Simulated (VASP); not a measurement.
# Y5AlN6 (Cmmm) in VASP: relaxation of cell and atoms with PBE

Aim: the relaxation of cell and atoms of Y5AlN6 with PBE.

Program: VASP 6.6.1. These are calculated values, not measurements. Logs are shortened: lines on timing, memory, paths and dates and some standing lists are left out, and cuts for length are marked.

### 1 The cell of the first run

Symmetry: Cmmm, No. 65, orthorhombic system. The conventional cell has a = 4.852 Å, b = 14.300 Å, c = 4.849 Å, α = 90.00°, β = 90.00°, γ = 90.00°. Within 3.0 Å of Y (site symmetry m2m) lie 6 N at 2.30 to 2.72 Å. Within 3.1 Å of Y (site symmetry m2m) lie 6 N at 2.32 to 2.44 Å. Within 3.2 Å of Y (site symmetry mmm) lie 6 N at 2.39 to 2.43 Å. Within 2.8 Å of Al (site symmetry mmm) lie 6 N at 2.13 to 2.43 Å. Within 3.2 Å of N (site symmetry m2m) lie 6 Y at 2.39 to 2.44 Å. N (site symmetry mmm) has 4 Y at 2.30 to 2.42 Å and 2 Al at 2.43 Å within 3.0 Å. N (site symmetry mmm) has 4 Y at 2.32 to 2.43 Å and 2 Al at 2.42 Å within 3.1 Å. Within 2.8 Å of N (site symmetry m2m) lie 1 Al at 2.13 Å and 5 Y at 2.43 to 2.72 Å.

### 2 Relaxation of cell and atoms, PBE

Input file INCAR:

```
PREC = Accurate
ENCUT = 600
EDIFF = 1E-6
ISMEAR = 0
SIGMA = 0.02
LREAL = False
LASPH = True
NELM = 80
ALGO = Normal
ISIF = 3
LWAVE = False
LCHARG = False
GGA = PE
IBRION = 2
NSW = 100
EDIFFG = -0.01
KPAR = 4
```

Input file KPOINTS:

```
regular mesh
0
Gamma
  8 8 8
```

Input file POSCAR:

```
Y5AlN6
1.0
    2.4260013258     -7.1501129794      0.0000000000
    2.4260013258      7.1501129794      0.0000000000
    0.0000000000      0.0000000000      4.8493690545
Y Al N
5 1 6
Direct
    0.6608563922      0.3391436078      0.0000000000
    0.8378460659      0.1621539341      0.5000000000
    0.3391436078      0.6608563922      0.0000000000
    0.5000000000      0.5000000000      0.5000000000
    0.1621539341      0.8378460659      0.5000000000
    0.0000000000      0.0000000000      0.0000000000
    0.6672822289      0.3327177711      0.5000000000
    0.3327177711      0.6672822289      0.5000000000
    0.5000000000      0.5000000000      0.0000000000
    0.0000000000      0.0000000000      0.5000000000
    0.1491850709      0.8508149291      0.0000000000
    0.8508149291      0.1491850709      0.0000000000
```

Potentials or basis: VASP PAW PBE potentials, release 64 (Y_sv, Al, N).

The run is started by

```bash
cat potpaw_PBE.64/Y_sv/POTCAR potpaw_PBE.64/Al/POTCAR potpaw_PBE.64/N/POTCAR > POTCAR
mpirun -np 4 vasp_std > vasp.out
```

OUTCAR:

```text
PREC = Accurate
   ENCUT = 600
   EDIFF = 1E-6
   ISMEAR = 0
   LREAL = False
   LASPH = True
   NELM = 80
   ISIF = 3
   GGA = PE
   IBRION = 2
   NSW = 100
   EDIFFG = -0.01

 ion  position               nearest neighbor table
   1  0.661  0.339  0.000-   9 2.30   7 2.43   7 2.43  11 2.43  11 2.43  12 2.72   4 3.34   4 3.34
                             6 3.34   6 3.34   5 3.43   5 3.43   5 3.43   5 3.43   2 3.50   2 3.50
   2  0.838  0.162  0.500-  10 2.32   8 2.43   8 2.43  12 2.43  12 2.43   7 2.44   6 3.36   6 3.36
                             4 3.36   4 3.36   3 3.43   3 3.43   3 3.43   3 3.43   5 3.49   5 3.49
   3  0.339  0.661  0.000-   9 2.30   8 2.43   8 2.43  12 2.43  12 2.43  11 2.72   4 3.34   4 3.34
                             6 3.34   6 3.34   2 3.43   2 3.43   2 3.43   2 3.43   5 3.50   5 3.50
   4  0.500  0.500  0.500-   7 2.39   8 2.39   9 2.42   9 2.42  10 2.43  10 2.43   1 3.34   3 3.34
                             1 3.34   3 3.34   5 3.36   5 3.36   2 3.36   2 3.36   6 3.43   6 3.43
   5  0.162  0.838  0.500-  10 2.32   7 2.43   7 2.43  11 2.43  11 2.43   8 2.44   6 3.36   6 3.36
                             4 3.36   4 3.36   1 3.43   1 3.43   1 3.43   1 3.43   2 3.49   2 3.49
   6  0.000  0.000  0.000-  11 2.13  12 2.13  10 2.42  10 2.42   9 2.43   9 2.43   1 3.34   1 3.34
                             3 3.34   3 3.34   2 3.36   5 3.36   2 3.36   5 3.36   4 3.43   4 3.43
   7  0.667  0.333  0.500-   4 2.39   1 2.43   1 2.43   5 2.43   5 2.43   2 2.44
   8  0.333  0.667  0.500-   4 2.39   3 2.43   3 2.43   2 2.43   2 2.43   5 2.44
   9  0.500  0.500  0.000-   1 2.30   3 2.30   4 2.42   4 2.42   6 2.43   6 2.43
  10  0.000  0.000  0.500-   2 2.32   5 2.32   6 2.42   6 2.42   4 2.43   4 2.43
  11  0.149  0.851  0.000-   6 2.13   1 2.43   1 2.43   5 2.43   5 2.43   3 2.72
  12  0.851  0.149  0.000-   6 2.13   3 2.43   3 2.43   2 2.43   2 2.43   1 2.72

  LATTYP: Found a base centered orthorhombic cell.
 ALAT       =     4.8520026516
 B/A-ratio  =     2.9472832118
 C/A-ratio  =     0.9994572144

  Lattice vectors:

 A1 = (   2.4260013258,  -7.1501129794,   0.0000000000)
 A2 = (   2.4260013258,   7.1501129794,   0.0000000000)
 A3 = (   0.0000000000,   0.0000000000,   4.8493690545)

Analysis of symmetry for initial positions (statically):
=====================================================================
 Subroutine PRICEL returns:
 Original cell was already a primitive cell.

 Routine SETGRP: Setting up the symmetry group for a
 base centered orthorhombic supercell.

 Subroutine GETGRP returns: Found  8 space group operations
 (whereof  8 operations were pure point group operations)
 out of a pool of  8 trial point group operations.

The static configuration has the point symmetry D_2h.

Analysis of symmetry for dynamics (positions and initial velocities):
=====================================================================
 Subroutine PRICEL returns:
 Original cell was already a primitive cell.

 Routine SETGRP: Setting up the symmetry group for a
 base centered orthorhombic supercell.

 Subroutine GETGRP returns: Found  8 space group operations
 (whereof  8 operations were pure point group operations)
 out of a pool of  8 trial point group operations.

The dynamic configuration has the point symmetry D_2h.

 Subroutine INISYM returns: Found  8 space group operations
 (whereof  8 operations are pure point group operations),
 and found     1 'primitive' translations

----------------------------------------------------------------------------------------

                                     Primitive cell

  volume of cell :     168.2361

  direct lattice vectors                    reciprocal lattice vectors
     2.426001326 -7.150112979  0.000000000     0.206100464 -0.069928965  0.000000000
     2.426001326  7.150112979  0.000000000     0.206100464  0.069928965  0.000000000
     0.000000000  0.000000000  4.849369055     0.000000000  0.000000000  0.206212394

  length of vectors
     7.550470055  7.550470055  4.849369055     0.217640671  0.217640671  0.206212394

  position of ions in fractional coordinates (direct lattice)
     0.660856392  0.339143608  0.000000000
     0.837846066  0.162153934  0.500000000
     0.339143608  0.660856392  0.000000000
     0.500000000  0.500000000  0.500000000
     0.162153934  0.837846066  0.500000000
     0.000000000  0.000000000  0.000000000
     0.667282229  0.332717771  0.500000000
     0.332717771  0.667282229  0.500000000
     0.500000000  0.500000000  0.000000000
     0.000000000  0.000000000  0.500000000
     0.149185071  0.850814929  0.000000000
     0.850814929  0.149185071  0.000000000

  ion indices of the primitive-cell ions
   primitive index   ion index
                 1           1
                 2           2
                 3           3
                 4           4
                 5           5
                 6           6
                 7           7
                 8           8
                 9           9
                10          10
                11          11
                12          12

----------------------------------------------------------------------------------------

 KPOINTS: regular mesh

Automatic generation of k-mesh.
 Grid dimensions read from file:
 generate k-points for:    8    8    8

 Generating k-lattice:

  Cartesian coordinates                     Fractional coordinates (reciprocal lattice)
     0.025762558 -0.008741121  0.000000000     0.125000000  0.000000000  0.000000000
     0.025762558  0.008741121  0.000000000     0.000000000  0.125000000  0.000000000
     0.000000000  0.000000000  0.025776549     0.000000000  0.000000000  0.125000000

  Length of vectors
     0.027205084  0.027205084  0.025776549

  Shift w.r.t. Gamma in fractional coordinates (k-lattice)
     0.000000000  0.000000000  0.000000000

 Subroutine IBZKPT returns following result:
 ===========================================

 Found    105 irreducible k-points:

 Following reciprocal coordinates:
            Coordinates               Weight
  0.000000  0.000000  0.000000      1.000000
  0.125000  0.000000  0.000000      4.000000
  0.250000  0.000000  0.000000      4.000000
  0.375000  0.000000  0.000000      4.000000
  0.500000  0.000000  0.000000      2.000000
  0.125000  0.125000  0.000000      2.000000
[... 16 lines left out ...]
  0.125000  0.000000  0.125000      8.000000
  0.250000  0.000000  0.125000      8.000000
 [... further k-points ...]
   k-points           NKPTS =    105   k-points in BZ     NKDIM =    105   number of bands    NBANDS=     52
   number of dos      NEDOS =    301   number of ions     NIONS =     12
   total plane-waves  NPLWV = 144000
   dimension x,y,z NGX =    60 NGY =   60 NGZ =   40
   dimension x,y,z NGXF=   120 NGYF=  120 NGZF=   80
   ions per type =               5   1   6
   NGX,Y,Z   is equivalent  to a cutoff of  13.21, 13.21, 13.71 a.u.
   NGXF,Y,Z  is equivalent  to a cutoff of  26.42, 26.42, 27.43 a.u.
 SYSTEM =  unknown system
   PREC   = accura    normal or accurate (medium, high low for compatibility)
   ISTART =      0    job   : 0-new  1-cont  2-samecut
   ICHARG =      2    charge: 1-file 2-atom 10-const
   ISPIN  =      1    spin polarized calculation?
   LNONCOLLINEAR =      F non collinear calculations
   LSORBIT =      F    spin-orbit coupling
   LASPH  =      T    aspherical Exc in radial PAW
   ENCUT  =  600.0 eV  44.10 Ry    6.64 a.u.  15.08 15.08  9.69*2*pi/ulx,y,z
   NELM   =     80;   NELMIN=  2; NELMDL= -5     # of ELM steps
   EDIFF  = 0.1E-05   stopping-criterion for ELM
   LREAL  =      F    real-space projection
   EDIFFG = -.1E-01   stopping-criterion for IOM
   NSW    =    100    number of steps for IOM
   IBRION =      2    ionic relax: 0-MD 1-quasi-New 2-CG
   NFREE  =      1    steps in history (QN), initial steepest desc. (CG)
   ISIF   =      3    stress and relaxation
   ISYM   =      2    0-nonsym 1-usesym 2-fastsym
   POTIM  = 0.5000    time-step for ionic-motion
   TEBEG  =    0.0;   TEEND  =   0.0 temperature during run
   PSTRESS=    0.0 pullay stress
   NELECT =      88.0000    total number of electrons
   NUPDOWN=      -1.0000    fix difference up-down
   EMIN   =  10.00;   EMAX   =-10.00  energy-range for DOS
   EFERMI =   0.00;   METHOD = LEGACY
   ISMEAR =     0;   SIGMA  =   0.02  broadening in eV -4-tet -1-fermi 0-gaus
   EFERMI_NEDOS =   21; number of points for ismear=-14 and -15
   IALGO  =     38    algorithm
   IMIX   =      4    mixing-type and parameters
     AMIX     =   0.40;   BMIX     =  1.00
     AMIX_MAG =   1.60;   BMIX_MAG =  1.00
  volume/ion in A,a.u.               =      14.02        94.61
  Fermi-wavevector in a.u.,A,eV,Ry     =   1.319054  2.492651 23.672833  1.739904
  Thomas-Fermi vector in A             =   2.448980
   LORBIT       =      0    0 simple, 1 ext, 2 COOP (PROOUT), +10 PAW based schemes
   GGA     = PE    functional components
   LHFCALC =     F    Hartree Fock is set to
   AEXX    =    0.0000 exact exchange contribution
   IVDW    =     0    specifies the selected vdW correction
   LEPSILON=     F    determine dielectric tensor
   LRPA    =     F    only Hartree local field effects (RPA)
 conjugate gradient relaxation of ions
 non-spin polarized calculation
 Gauss-broadening in eV      SIGMA  =   0.02
  energy-cutoff  :      600.00
  volume of cell :      168.24
 maximum number of plane-waves:      5644
   NGX = 31   NGY = 31   NGZ = 19

--------------------------------------- Ionic step        1  -------------------------------------------

 number of electron      87.9999995 magnetization

 Free energy of the ion-electron system (eV)
  ---------------------------------------------------
  ext. energy  EPLUGINS =         0.00000000
  ---------------------------------------------------
  free energy    TOTEN  =      -103.66805530 eV

  energy without entropy =     -103.66805530  energy(sigma->0) =     -103.66805530

------------------------ aborting loop because EDIFF is reached ----------------------------------------

  FORCE on cell =-STRESS in cart. coord.  units (eV):
  Direction    XX          YY          ZZ          XY          YZ          ZX
  --------------------------------------------------------------------------------------
  -------------------------------------------------------------------------------------
  Total       -0.5404756     -0.5653467     -0.5553422     -0.0000000      0.0000000      0.0000000
  in kB       -5.1471584     -5.3840148     -5.2887387     -0.0000000      0.0000000      0.0000000
  external PRESSURE =      -5.2733040 kB  Pullay stress =       0.0000000 kB
[... 307 lines left out ...]
  energy  without entropy=     -103.6692614544  energy(sigma->0) =     -103.66926145

--------------------------------------- Ionic step        8  -------------------------------------------

 number of electron      87.9999995 magnetization

 Free energy of the ion-electron system (eV)
  ---------------------------------------------------
  ext. energy  EPLUGINS =         0.00000000
  ---------------------------------------------------
  free energy    TOTEN  =      -103.66931048 eV

  energy without entropy =     -103.66931048  energy(sigma->0) =     -103.66931048

 E-fermi :   4.7548     XC(G=0): -11.2158

 val. band max:        4.5852508428   @ k =   0.0000   0.0000   0.0000
 cond. band min:       4.9765666710   @ k =   0.5000   0.5000   0.0000
 fundamental gap:      0.3913158283
 Fermi energy:         4.7547763617

 k-point     1 :       0.0000    0.0000    0.0000
  band No.  band energies     occupation
      1     -36.3622      2.00000
      2     -36.3142      2.00000
      3     -36.0469      2.00000
      4     -35.9608      2.00000
      5     -35.9466      2.00000
      6     -16.7581      2.00000
[... 1309 lines left out ...]
     51       8.7622      0.00000
     52       9.0875      0.00000

 [... further k-points ...]

------------------------ aborting loop because EDIFF is reached ----------------------------------------

  FORCE on cell =-STRESS in cart. coord.  units (eV):
  Direction    XX          YY          ZZ          XY          YZ          ZX
  --------------------------------------------------------------------------------------
  -------------------------------------------------------------------------------------
  Total       -0.0128571      0.0075187     -0.0069814      0.0000000      0.0000000      0.0000000
  in kB       -0.1228877      0.0718635     -0.0667281      0.0000000      0.0000000      0.0000000
  external PRESSURE =      -0.0392507 kB  Pullay stress =       0.0000000 kB
[... 27 lines left out ...]
  FREE ENERGIE OF THE ION-ELECTRON SYSTEM (eV)
  ---------------------------------------------------
  free  energy   TOTEN  =      -103.6693104805 eV

  energy  without entropy=     -103.6693104805  energy(sigma->0) =     -103.66931048

 reached required accuracy - stopping structural energy minimisation
```

It took 27 min on 4 MPI ranks of Intel Xeon Platinum 8259CL at 2.50GHz (Skylake/Cascade Lake), shared host; peak memory 1 GiB.

Results:

| Quantity | Value |
| --- | --- |
| Free energy | -103.6693 eV |
| Relaxed volume | 13.97 Å³/atom |
| Relaxed cell | a = 7.540 Å, b = 7.540 Å, c = 4.844 Å, α = 90.00°, β = 90.00°, γ = 142.50° |
| Space group after relaxing (to 0.1 Å) | Cmmm (No. 65) |
| Energy gained by relaxing | 0.1 meV/atom |
| Ionic steps | 8 |
| Pressure after relaxing | 0.0 GPa |
| Largest force after relaxing | 0.007 eV/Å |
| Band gap on the k mesh | 0.39 eV (least direct gap 0.56 eV) |

Forces on the atoms (eV/Å):
```
Y    0.000  0.002  0.000
Y    0.000  0.007  0.000
Y    0.000 -0.002  0.000
Y    0.000  0.000  0.000
Y    0.000 -0.007  0.000
Al   0.000  0.000  0.000
N    0.000  0.006  0.000
N    0.000 -0.006  0.000
N    0.000  0.000  0.000
N    0.000  0.000  0.000
N    0.000 -0.003  0.000
N    0.000  0.003  0.000
```

The path:
```tsv
step	energy change (eV)	largest force (eV/Å)	pressure (GPa)	volume (Å³)
1	0.0000	0.0224	-0.53	168.24
2	-0.0001	0.0474	0.54	167.12
3	-0.0010	0.0301	0.02	167.66
4	-0.0010	0.0298	0.01	167.67
5	-0.0011	0.0221	0.01	167.65
6	-0.0011	0.0244	0.01	167.63
7	-0.0012	0.0166	0.00	167.63
8	-0.0013	0.0066	0.00	167.63
```

Final structure:
```
CELL_PARAMETERS angstrom
2.42354 -7.13974 0.00000
2.42354 7.13974 0.00000
0.00000 0.00000 4.84377
ATOMIC_POSITIONS crystal
Y 0.66119 0.33881 0.00000
Y 0.83780 0.16220 0.50000
Y 0.33881 0.66119 0.00000
Y 0.50000 0.50000 0.50000
Y 0.16220 0.83780 0.50000
Al 0.00000 0.00000 0.00000
N 0.66733 0.33267 0.50000
N 0.33267 0.66733 0.50000
N 0.50000 0.50000 0.00000
N 0.00000 0.00000 0.50000
N 0.14967 0.85033 0.00000
N 0.85033 0.14967 0.00000
```

Levels at points of the mesh, in eV from the valence-band top:
| k point | band 41 | band 42 | band 43 | band 44 | band 45 | band 46 | band 47 | band 48 |
| --- | --- | --- | --- | --- | --- | --- | --- | --- |
| (0.00, 0.00, 0.00) | -0.39 | -0.04 | -0.02 | 0.00 | 0.56 | 0.69 | 1.27 | 2.13 |
| (0.50, 0.00, 0.00) | -0.98 | -0.92 | -0.72 | -0.71 | 1.66 | 2.76 | 3.60 | 4.02 |
| (0.50, 0.50, 0.00) | -0.47 | -0.43 | -0.30 | -0.24 | 0.39 | 0.53 | 1.96 | 2.46 |
| (0.00, 0.00, 0.50) | -0.96 | -0.58 | -0.43 | -0.33 | 1.34 | 1.83 | 3.30 | 4.34 |
| (0.50, 0.00, 0.50) | -1.73 | -1.33 | -1.13 | -0.90 | 3.74 | 4.12 | 4.24 | 4.80 |
| (0.50, 0.50, 0.50) | -1.12 | -1.06 | -0.98 | -0.86 | 2.80 | 3.15 | 3.61 | 3.82 |

Caveat: semilocal functionals underestimate gaps, and a narrow one can read as zero. A k mesh can miss the band edges.
